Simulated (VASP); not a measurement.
# Na (P6_3/mmc) in VASP: a series of runs, part 2 of 2

VASP 6.6.1. Earlier steps stand in the parts before.

## 3. Single point, PBE (39.33 Å³/atom)

This run uses another cell than the first one, of 39.33 Å³/atom.

The input, INCAR:

```
SYSTEM = Na
PREC     = Accurate       ! precision mode
ENCUT    = 520            ! plane-wave cutoff, eV
EDIFF    = 1E-6           ! SCF threshold, eV
ISMEAR   = -1             ! smearing method
SIGMA    = 0.05           ! smearing width, eV
LREAL    = .FALSE.        ! projectors in reciprocal space
LASPH    = .TRUE.         ! aspherical terms in the spheres
NELM     = 80             ! most SCF steps
ALGO     = Normal         ! electronic algorithm
ISIF     = 2              ! what is computed and relaxed
LWAVE    = .FALSE.        ! write WAVECAR
LCHARG   = .FALSE.        ! write CHGCAR
GGA      = PE             ! functional
NBANDS   = 14             ! bands
```

The input, KPOINTS:

```
Automatic mesh
0
G
  13 13 7
  0 0 0
```

The input, POSCAR:

```
Na
1.0
    3.8165724849      0.0000000000      0.0000000000
   -1.9082862425      3.3052487273      0.0000000000
    0.0000000000      0.0000000000      6.2349829711
Na
2
Direct
    0.3333333333      0.6666666667      0.2500000000
    0.6666666667      0.3333333333      0.7500000000
```

Potentials or basis: VASP PAW PBE potentials, release 64 (Na_pv).

Started as:

```console
$ cat potpaw_PBE.64/Na_pv/POTCAR > POTCAR
$ mpirun -np 1 vasp_std > vasp.out
```

OUTCAR:

```text
SYSTEM = Na
   PREC = Accurate
   ENCUT = 520
   EDIFF = 1E-6
   ISMEAR = -1
   LREAL = .FALSE.
   LASPH = .TRUE.
   NELM = 80
   ISIF = 2
   GGA = PE

 ion  position               nearest neighbor table
   1  0.333  0.667  0.250-
   2  0.667  0.333  0.750-

  LATTYP: Found a hexagonal cell.
 ALAT       =     3.8165724849
 C/A-ratio  =     1.6336603054

  Lattice vectors:

 A1 = (   3.8165724849,   0.0000000000,   0.0000000000)
 A2 = (  -1.9082862425,   3.3052487273,   0.0000000000)
 A3 = (   0.0000000000,   0.0000000000,   6.2349829711)

Analysis of symmetry for initial positions (statically):
=====================================================================
 Subroutine PRICEL returns:
 Original cell was already a primitive cell.

 Routine SETGRP: Setting up the symmetry group for a
 hexagonal supercell.

 Subroutine GETGRP returns: Found 24 space group operations
 (whereof 12 operations were pure point group operations)
 out of a pool of 24 trial point group operations.

The static configuration has the point symmetry D_3d.
 The point group associated with its full space group is D_6h.

Analysis of symmetry for dynamics (positions and initial velocities):
=====================================================================
 Subroutine PRICEL returns:
 Original cell was already a primitive cell.

 Routine SETGRP: Setting up the symmetry group for a
 hexagonal supercell.

 Subroutine GETGRP returns: Found 24 space group operations
 (whereof 12 operations were pure point group operations)
 out of a pool of 24 trial point group operations.

The dynamic configuration has the point symmetry D_3d.
 The point group associated with its full space group is D_6h.

 Subroutine INISYM returns: Found 24 space group operations
 (whereof 12 operations are pure point group operations),
[... 120 lines left out ...]
   LORBIT       =      0    0 simple, 1 ext, 2 COOP (PROOUT), +10 PAW based schemes
   GGA     = PE    functional components
   LHFCALC =     F    Hartree Fock is set to
   AEXX    =    0.0000 exact exchange contribution
   IVDW    =     0    specifies the selected vdW correction
   LEPSILON=     F    determine dielectric tensor
   LRPA    =     F    only Hartree local field effects (RPA)
 non-spin polarized calculation
  energy-cutoff  :      520.00
  volume of cell :       78.65
 maximum number of plane-waves:      2134
   NGX = 15   NGY = 15   NGZ = 23

 number of electron      14.0000018 magnetization

 Free energy of the ion-electron system (eV)
  ---------------------------------------------------
  ext. energy  EPLUGINS =         0.00000000
  ---------------------------------------------------
  free energy    TOTEN  =        -2.61984618 eV

  energy without entropy =       -2.61176346  energy(sigma->0) =       -2.61580482

 E-fermi :   0.1579     XC(G=0):  -6.3500

 val. band max:        0.1123606952   @ k =   0.3077   0.2308   0.1429
 cond. band min:       0.1837423194   @ k =   0.1538  -0.0000   0.1429
 fundamental gap:      0.0713816241
 Fermi energy:         0.1578635527

 k-point     1 :       0.0000    0.0000    0.0000
  band No.  band energies     occupation
      1     -24.8078      2.00000
      2     -24.7841      2.00000
      3     -24.7841      2.00000
      4     -24.7801      2.00000
      5     -24.7801      2.00000
      6     -24.7797      2.00000
      7      -2.9928      2.00000
      8       0.7132      0.00003
      9       1.0619      0.00000
     10       9.8216      0.00000
     11       9.8216      0.00000
     12      10.1136      0.00000
     13      10.1136      0.00000
     14      10.3123      0.00000
[... 377 lines left out ...]
      1     -24.8047      2.00000
      2     -24.7884      2.00000
      3     -24.7856      2.00000
      4     -24.7853      2.00000
      5     -24.7812      2.00000
      6     -24.7811      2.00000
      7      -2.5762      2.00000
      8       0.1837      0.74684
      9       2.3570      0.00000
     10       6.7077      0.00000
     11       8.4992      0.00000
     12       8.6124      0.00000
     13       9.3822      0.00000
     14      10.3293      0.00000

 [... further k-points ...]

------------------------ aborting loop because EDIFF is reached ----------------------------------------

  FORCE on cell =-STRESS in cart. coord.  units (eV):
  Direction    XX          YY          ZZ          XY          YZ          ZX
  --------------------------------------------------------------------------------------
  -------------------------------------------------------------------------------------
  Total       -0.2184683     -0.2184683     -0.1651713      0.0000000      0.0000000     -0.0000000
  in kB       -4.4502677     -4.4502677     -3.3645913      0.0000000      0.0000000     -0.0000000
  external PRESSURE =      -4.0883756 kB  Pullay stress =       0.0000000 kB

 VOLUME and BASIS-vectors are now :
 -----------------------------------------------------------------------------
  energy-cutoff  :      520.00
  volume of cell :       78.65
      direct lattice vectors                 reciprocal lattice vectors
     3.816572485  0.000000000  0.000000000     0.262015199  0.151274546  0.000000000
    -1.908286243  3.305248727  0.000000000     0.000000000  0.302549092  0.000000000
     0.000000000  0.000000000  6.234982971     0.000000000  0.000000000  0.160385362

 POSITION                                       TOTAL-FORCE (eV/Angst)
 -----------------------------------------------------------------------------------
     -0.00000      2.20350      1.55875         0.000000     -0.000000      0.000000
      1.90829      1.10175      4.67624         0.000000      0.000000      0.000000
 -----------------------------------------------------------------------------------
    total drift:                                0.000000     -0.000000      0.000000

  FREE ENERGIE OF THE ION-ELECTRON SYSTEM (eV)
  ---------------------------------------------------
  free  energy   TOTEN  =        -2.6198461765 eV

  energy  without entropy=       -2.6117634625  energy(sigma->0) =       -2.61580482
```

stdout:

```text
POSCAR found type information on POSCAR Na
 POSCAR found :  1 types and       2 ions
 scaLAPACK will be used
 LDA part: xc-table for (Slater+PW92), standard interpolation
 POSCAR, INCAR and KPOINTS ok, starting setup
 FFT: planning ... GRIDC
 FFT: planning ... GRID_SOFT
 FFT: planning ... GRID
 WAVECAR not read
 entering main loop
```

Wall time 46 s (1 thread of Oxide Virtual Turin-like, shared host); peak memory 0.18 GiB.

Results:

* Free energy: -2.6198 eV
* Pressure: -0.4 GPa
* Band gap on the k mesh: zero (bands 7 and 8 overlap by 3.26 eV)

## 4. Single point, PBE (40.08 Å³/atom)

This run uses another cell than the first one, of 40.08 Å³/atom.

The input, INCAR:

```
ALGO     = Normal         # electronic algorithm
EDIFF    = 1E-6           # SCF threshold, eV
ENCUT    = 520            # plane-wave cutoff, eV
GGA      = PE             # functional
ISIF     = 2              # what is computed and relaxed
ISMEAR   = -1             # smearing method
LASPH    = True           # aspherical terms in the spheres
LCHARG   = True           # write CHGCAR
LELF     = True           # ELF
LREAL    = False          # projectors in reciprocal space
LVHAR    = True         
LWAVE    = False          # write WAVECAR
NBANDS   = 14             # bands
NELM     = 80             # most SCF steps
PREC     = Accurate       # precision mode
SIGMA    = 0.05           # smearing width, eV
```

The input, KPOINTS:

```
k-points
0
Gamma
  13 13 7
```

The input, POSCAR:

```
Na
1.0
    3.8408825192      0.0000000000      0.0000000000
   -1.9204412596      3.3263018346      0.0000000000
    0.0000000000      0.0000000000      6.2746973092
Na
2
Direct
    0.3333333333      0.6666666667      0.2500000000
    0.6666666667      0.3333333333      0.7500000000
```

Started as:

```console
$ cat potpaw_PBE.64/Na_pv/POTCAR > POTCAR
$ mpirun -np 1 vasp_std > vasp.out
```

Wall time 61 s (1 thread of Oxide Virtual Turin-like, shared host); peak memory 0.18 GiB.

It converged, with:

```
Free energy            : -2.6154 eV
Pressure               : -0.5 GPa
Band gap on the k mesh : zero (bands 7 and 8 overlap by 3.23 eV)
```

Stress tensor (GPa, compression positive):
```
-0.55  0.00  0.00
 0.00 -0.55  0.00
 0.00  0.00 -0.45
```

Levels at points of the mesh, in eV from the Fermi level:
| k point | band 3 | band 4 | band 5 | band 6 | band 7 | band 8 | band 9 | band 10 | band 11 | band 12 |
| --- | --- | --- | --- | --- | --- | --- | --- | --- | --- | --- |
| (0.00, 0.00, 0.00) | -24.96 | -24.95 | -24.95 | -24.95 | -3.11 | 0.55 | 0.89 | 9.56 | 9.56 | 9.83 |

## 5. Overview

| cell | gap on the mesh (eV) | pressure (GPa) |
| --- | --- | --- |
| a = 3.792, b = 3.792, c = 6.195 Å, angles 90.0, 90.0, 120.0°, 2 atoms | none | -0.3 |
| a = 3.817, b = 3.817, c = 6.235 Å, angles 90.0, 90.0, 120.0°, 2 atoms | none | -0.4 |
| a = 3.841, b = 3.841, c = 6.275 Å, angles 90.0, 90.0, 120.0°, 2 atoms | none | -0.5 |

Alike in all rows: task single point; level PBE; potentials or basis VASP PAW PBE potentials, release 64 (Na_pv); no spin polarisation; k mesh 13 × 13 × 7; cutoff (eV) 520; smearing fermi-dirac 0.05 eV.

Total energies depend on the potentials used, so only differences within one code and one set of settings carry meaning.

The gap in the log of VASP goes by the Fermi energy; the results here count the filled bands.